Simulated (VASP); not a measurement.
The system is InSb.

```
In Sb
1.0
    -0.06991    3.27519    3.27519
     3.27519   -0.06991    3.27519
     3.27519    3.27519   -0.06991
In Sb
1 1
Cartesian
  -0.0113 -0.0113 -0.0113
  1.6314 1.6314 1.6314
```

This cell differs from its parent crystal: epitaxial 111 strain +2.0%.

Base run:

| Property | Result |
| --- | --- |
| Program | VASP 6.6.1 |
| Functional | r2SCAN |
| Potentials or basis | VASP PAW PBE potentials, release 64 (In_d, Sb) |
| Cutoff | 520 eV |
| k mesh | 6 × 6 × 6 |
| Occupations | fermi-dirac, width 0.02 eV |
| Spin | no spin polarisation |

Its results: band gap on the k mesh 0.21 eV, direct; pressure -1.1 GPa; largest force 0.005 eV/Å.

Q: The run is repeated on the same cell with these changes: functional from r2SCAN to PBE; further incar settings from ALGO = Normal; EDIFF = 1e-06; NBANDS = 16 to ALGO = Normal; EDIFF = 1e-07; NBANDS = 16. What comes out?

A: Band gap on the k mesh 0.19 eV, direct; pressure 0.3 GPa; largest force 0.018 eV/Å.

Caveats: spin-orbit coupling is left out, which moves the levels of the heavy elements; the PAW data sets were made with another functional, which shifts forces and pressure a little (some runs).

A k mesh can miss the band edges.

Wall time of the runs with 2 atoms in the input: PBE single point, 43 s; r2SCAN single point, 2 min. They ran on one MPI rank of Intel Xeon Platinum 8259CL (Skylake/Cascade Lake). Launch command: `mpirun -np 1 vasp_std > vasp.out`. The times give a sense of scale, and aren't a controlled comparison. The hosts were shared with other jobs.
